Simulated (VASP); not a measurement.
Si4N:

```
CELL_PARAMETERS angstrom
-2.05315 2.05315 5.12542
2.05315 -2.05315 5.12542
2.05315 2.05315 -5.12542
ATOMIC_POSITIONS crystal
Si 0.75000 0.25000 0.50000
Si 0.25000 0.75000 0.50000
Si 0.39572 0.39572 0.00000
Si 0.60428 0.60428 0.00000
N 0.00000 0.00000 0.00000
```

The cell was generated, and may not be a known phase.

Base run:

* Program: VASP 6.6.1
* Functional: PBE
* Potentials or basis: VASP PAW PBE potentials, release 64 (Si, N)
* Cutoff: 600 eV
* k mesh: 6 × 6 × 6
* Occupations: gaussian, width 0.1 eV
* Spin: no spin polarisation

Its results: pressure -8.6 GPa; largest force 3.161 eV/Å.

Task: The run is repeated on the same cell with these changes: spin from no spin polarisation to collinear spin, ferromagnetic start; further incar settings from ALGO = Normal; EDIFF = 1e-06; NBANDS = 18 to ALGO = Normal; EDIFF = 1e-06; NBANDS = 22. What comes out?

Result: Pressure -5.9 GPa; net moment 1.51 μB per cell; site moments Si +0.00, -0.01 (each value once); N +1.11 μB; largest force 3.632 eV/Å.

Caveats: the stress differs along the axes, from -11 to -5 GPa (at least some runs); an odd number of electrons without spin polarisation forces a metal (at least some runs); a magnetic or distorted state may lie lower (at least some runs); the stress differs along the axes, from -8 to -2 GPa (at least some runs); forces of over 1 eV/Å act on the atoms, so gaps and moduli don't describe the material at rest (at least some runs).

Of two timed runs behind this (PBE single point; inputs of 5 atoms), the shorter took 81 s of wall time and the longer 4.2 min, on one MPI rank of Intel Xeon 8481C. Launch command: `mpirun -np 1 vasp_std > vasp.out`. The hosts were shared with other jobs, which can slow a run.
